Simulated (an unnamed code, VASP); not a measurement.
Two plane-wave programs on Te5As

```xyz
6
Lattice="3.5140 2.0288 5.3575 -3.5140 2.0288 5.3575 0.0000 -4.0576 5.3575" Properties=species:S:1:pos:R:3 pbc="T T T"
Te    0.0000    0.0000    1.3121
Te    0.0000    0.0000   14.7603
Te   -1.7570   -1.0144    5.3575
Te    1.7570   -1.0144    5.3575
Te    0.0000    2.0288    5.3575
As    0.0000    0.0000    8.0362
```

Alike in both runs: task single point; functional PBE; k mesh 3 × 3 × 3; occupations gaussian, width 0.1 eV; no spin polarisation.

|  | VASP | unnamed code |
| --- | --- | --- |
| version | VASP 6.6.1 | unnamed code |
| potentials or method | VASP PAW PBE potentials, release 64 (Te, As) | scalar-relativistic, plane waves, PAW |
| plane-wave cutoff (eV) | 520 | 420 |
| valence electrons in the cell | 35 | 95 |

|  | VASP | unnamed code | unnamed code less VASP |
| --- | --- | --- | --- |
| gap on the k mesh at the Fermi level (eV) | none | none | - |
| pressure (GPa) | -4.2 | -4.2 | +0.01 |
| traceless stress, the component that is largest in VASP (GPa) | -1.03 | -1.06 | -0.036 |
| rms of the force components (eV/Å) | 0.216 | 0.209 | -0.0069 |

Atom by atom the forces differ by 0.007 eV/Å (rms over components). A gap of «none» marks a metal or a gap that the smearing closes. VASP's potentials hold 35 valence electrons a cell and the unnamed code's 95, so a difference there can come from the potentials and not from the codes.

The k mesh is coarse, so the values compare programs but aren't converged. Spin-orbit coupling is off throughout.

Time and hardware:

- unnamed code: 5.6 s of wall time on 1 thread of an Arm Neoverse V1, started by `dft run input.yaml --threads 1 --pin off --max-ram 2560MiB --backend cpu --events-out ev --progress --plain --runs-dir out`.

Each time is that of a single run on a host shared with other jobs, which can slow it. A run may also have computed things that aren't shown. The unnamed code was a development build. These times show the scale of the cost.
